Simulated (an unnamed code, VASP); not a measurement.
# CsCl in VASP and in the unnamed code

Contents of INCAR:

```
PREC = Accurate
ENCUT = 400
EDIFF = 1E-8
ISMEAR = -1
SIGMA = 0.02
LREAL = F
LASPH = T
NELM = 120
ALGO = Normal
ISIF = 2
LWAVE = F
LCHARG = F
GGA = CA
LEFG = T
NBANDS = 15
GGA_COMPAT = F
```

KPOINTS

```
regular mesh
0
Gamma
  6 6 6
```

POSCAR

```
CsCl
1.0
    0.0351000000      3.5275500000      3.5275500000
    3.5275500000      0.0351000000      3.5275500000
    3.5275500000      3.5275500000      0.0351000000
Cs Cl
1 1
Direct
    0.0000000000      0.0000000000      0.0000000000
    0.5000000000      0.5000000000      0.5000000000
```

Input for the unnamed code:

```yaml
crystal:
  lattice:
    - [0.0351, 3.52755, 3.52755]
    - [3.52755, 0.0351, 3.52755]
    - [3.52755, 3.52755, 0.0351]
  atoms:
    - { symbol: Cs, position: [0.0, 0.0, 0.0] }
    - { symbol: Cl, position: [0.5, 0.5, 0.5] }
kpoints:
  mp_grid: { grid: [6, 6, 6] }
scf:
  occupations: { method: fermi_dirac, width: 0.02 }
hamiltonian:
  xc: lda
  pseudopotentials: { kind: all_electron, datasets: crystal }
output:
  forces: true
  stress: true
  eigenvalues: true
  efg: { contact_densities: true }
```

Change from the starting cell: equal xy, yz and zx shear strains of +1 %, crystal datasets.

Alike in both runs: task electric field gradients; functional LDA; k mesh 6 × 6 × 6; occupations fermi-dirac, width 0.02 eV; no spin polarisation.

```csv
,VASP,unnamed code
version,VASP 6.6.1,unnamed code
potentials or method,"VASP PAW LDA potentials, release 64 (Cs_sv, Cl), cutoff 400 eV","all-electron PAW with datasets made for the crystal, scalar-relativistic"
```

The unnamed code gave:

- gap on the k mesh at the Fermi level (eV): 4.47
- pressure (GPa): -1.7
- size of Vzz on the site where it differs most (V/Å²): 4.9

Which values does VASP return?

gap on the k mesh at the Fermi level (eV): 4.47; pressure (GPa): -1.7; size of Vzz on the site where it differs most (V/Å²): 4.6.

LDA's correlation is that of Perdew and Zunger in VASP and of Perdew and Wang (1992) in the unnamed code. The unnamed code ran all-electron here, and VASP with PAW potentials.

Spin-orbit coupling is off throughout.

Cost of the runs:

|  | VASP | unnamed code |
| --- | --- | --- |
| wall time | not given | 5.3 s |
| run on | 1 core | 1 thread |
| processor | Intel Xeon 8259CL | Arm Neoverse V2 |
| launch command | `mpirun -np 1 vasp_std > vasp.out` | `dft run input.yaml --threads 1 --pin off --max-ram 3072MiB --backend cpu --events-out ev --progress --plain --runs-dir out` |

Each time is that of a single run on a host shared with other jobs, which can slow it. A run may also have computed things that aren't shown. The unnamed code was a development build.
